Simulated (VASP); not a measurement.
# Te2Pb: single point with PBE

The system is Te2Pb.

```
Pb Te
1.0
     0.00000    3.79661    3.79661
     3.79661    0.00000    3.79661
     3.79661    3.79661    0.00000
Pb Te
1 2
Direct
  0.00000 0.00000 0.00000
  0.25000 0.25000 0.25000
  0.75000 0.75000 0.75000
```

```json
{
 "Program": "VASP 6.6.1",
 "Task": "single point",
 "Functional": "PBE",
 "Potentials or basis": "VASP PAW PBE potentials, release 64 (Pb_d, Te)",
 "Cutoff": "500 eV",
 "k mesh": "4 × 4 × 4",
 "Occupations": "methfessel-paxton, width 0.001 eV",
 "Spin": "no spin polarisation"
}
```

- Pressure: 0.4 GPa
- Band gap on the k mesh: zero (bands 13 and 14 overlap by 1.85 eV)

Levels at points of the mesh, in eV from the Fermi level:
| k point | band 10 | band 11 | band 12 | band 13 | band 14 | band 15 | band 16 | band 17 |
| --- | --- | --- | --- | --- | --- | --- | --- | --- |
| (0.00, 0.00, 0.00) | -2.25 | -2.25 | -1.13 | -1.13 | -1.13 | 1.80 | 1.80 | 1.80 |
| (0.50, 0.00, 0.00) | -2.59 | -2.26 | -1.54 | -1.54 | 0.20 | 3.36 | 3.36 | 4.59 |
| (0.50, 0.50, 0.00) | -3.83 | -1.85 | 0.51 | 0.51 | 0.95 | 2.26 | 4.30 | 4.30 |

Run time: 21 s on 1 thread of Intel(R) Xeon(R) Processor (Emerald Rapids), on a shared host, peak memory 0.24 GiB.

Caveat: the structure was generated, so it needn't be the stable form of Te2Pb; spin-orbit coupling is left out, which moves the levels of the heavy elements.
